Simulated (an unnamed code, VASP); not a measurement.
InGaTe3 in VASP and in the unnamed code

```xyz
5
Lattice="3.4501 1.9919 4.5727 -3.4501 1.9919 4.5727 0.0000 -3.9838 4.5727" Properties=species:S:1:pos:R:3 pbc="T T T"
In    0.0000    0.0000    6.8591
Ga    0.0000    0.0000    0.0000
Te    0.0000    1.9919    4.5727
Te   -1.7250   -0.9960    4.5727
Te    1.7250   -0.9960    4.5727
```

Alike in both runs: functional PBE; k mesh 3 × 3 × 3; occupations gaussian, width 0.1 eV; no spin polarisation.

The unnamed code relaxed the structure, and its values are those at the end. VASP's run is a single point on that final structure, the one shown.

|  | VASP | unnamed code |
| --- | --- | --- |
| version | VASP 6.6.1 | unnamed code |
| potentials or method | VASP PAW PBE potentials, release 64 (In_d, Ga_d, Te) | scalar-relativistic, plane waves, PAW |
| plane-wave cutoff (eV) | 520 | 420 |
| valence electrons in the cell | 44 | 74 |

|  | VASP | unnamed code | unnamed code less VASP |
| --- | --- | --- | --- |
| gap on the k mesh at the Fermi level (eV) | none | none | - |
| pressure (GPa) | -0.1 | -0.1 | +0.01 |

A gap of «none» marks a metal or a gap that the smearing closes. The functional is the same, so the differences come from potentials, cutoffs and numerics. VASP's potentials hold 44 valence electrons a cell and the unnamed code's 74, so a difference there can come from the potentials and not from the codes.

The k mesh is coarse, so the values compare programs but aren't converged. Spin-orbit coupling is off throughout.

How long it took:

|  | VASP | unnamed code |
| --- | --- | --- |
| wall time | not given | 6.6 s |
| run on | 1 core | 1 thread |
| processor | Intel Xeon 6975P-C (Granite Rapids) | AMD EPYC 9R45 (Zen 5) |
| launch command | `mpirun -np 1 vasp_std > vasp.out` | `dft run input.yaml --threads 1 --pin off --max-ram 2560MiB --backend cpu --events-out ev --progress --plain --runs-dir out` |

Each time is that of a single run on a host shared with other jobs, which can slow it. The unnamed code's time covers its whole relaxation, of 4 steps. The unnamed code was a development build. These times show the scale of the cost.
